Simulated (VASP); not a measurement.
Here is a VASP 6.6.1 calculation.

INCAR

```
PREC     = Accurate       # precision mode
ENCUT    = 520            # plane-wave cutoff, eV
EDIFF    = 1E-7           # SCF threshold, eV
ISMEAR   = -1             # smearing method
SIGMA    = 0.1            # smearing width, eV
LREAL    = False          # projectors in reciprocal space
LASPH    = True           # aspherical terms in the spheres
NELM     = 80             # most SCF steps
ALGO     = Normal         # electronic algorithm
ISIF     = 2              # what is computed and relaxed
LWAVE    = False          # write WAVECAR
LCHARG   = False          # write CHGCAR
GGA      = B5             # functional
ALDAX    = 1.0          
AGGAX    = 1.0          
AGGAC    = 1.0          
ALDAC    = 0.0          
NBANDS   = 10             # bands
```

Contents of KPOINTS:

```
regular mesh
0
Gamma
  15 15 15
```

The input POSCAR:

```
Co
1.0
    2.3204972752      0.0000000000      0.0000000000
    0.0000000000      2.3204972752      0.0000000000
    0.0000000000      0.0000000000      2.3204972752
Co
1
Direct
    0.0000000000      0.0000000000      0.0000000000
```

Potentials or basis: VASP PAW PBE potentials, release 64 (Co).

Run with:

```sh
$ cat potpaw_PBE.64/Co/POTCAR > POTCAR
$ mpirun -np 1 vasp_std > vasp.out
```

(1) Estimate the pressure.

Results:

(1) -0.3 GPa.

Caveat: the PAW data sets were made with another functional, which shifts forces and pressure a little; the run has no spin polarisation.

Time and hardware: the BLYP single point behind this took 14 s on one MPI rank of Intel Xeon Platinum 8559C (Emerald Rapids). The host was shared with other jobs.
